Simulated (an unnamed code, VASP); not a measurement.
Two plane-wave programs on NbFe2N3

```
Nb Fe N
1.0
     5.80621    0.00000    0.00000
    -2.90311    5.02833    0.00000
     0.00000    0.00000    2.62424
Nb Fe N
1 2 3
Cartesian
  0.0000 0.0000 1.3121
  0.0000 3.3522 0.0000
  2.9031 1.6761 0.0000
  2.9031 0.0000 0.0000
  -1.4516 2.5142 0.0000
  1.4516 2.5142 0.0000
```

Alike in both runs: functional PBE; k mesh 6 × 6 × 14; occupations gaussian, width 0.1 eV; no spin polarisation.

The unnamed code relaxed the structure, and its values are those at the end. VASP's run is a single point on that final structure, the one shown.

```csv
,VASP,unnamed code
version,VASP 6.6.1,unnamed code
potentials or method,"VASP PAW PBE potentials, release 64 (Nb_sv, Fe_sv, N)","scalar-relativistic, plane waves, PAW"
plane-wave cutoff (eV),700,420
valence electrons in the cell,60,60
```

|  | VASP | unnamed code | unnamed code less VASP |
| --- | --- | --- | --- |
| gap on the k mesh at the Fermi level (eV) | none | none | - |
| pressure (GPa) | -0.6 | 0.0 | +0.57 |

A gap of «none» marks a metal or a gap that the smearing closes.

Cost of the runs:

|  | unnamed code | VASP |
| --- | --- | --- |
| wall time | 27 s | not given |
| run on | 1 thread | 1 core |
| processor | Intel Xeon 6975P-C (Granite Rapids) | AMD EPYC 7R13 (Zen 3) |
| launch command | `dft run input.yaml --threads 1 --pin off --max-ram 2560MiB --backend cpu --events-out ev --progress --plain --runs-dir out` | `mpirun -np 1 vasp_std > vasp.out` |

Each run was timed once on a shared host, so it is rough. The unnamed code's time covers its whole relaxation, of 5 steps. The unnamed code was a development build.
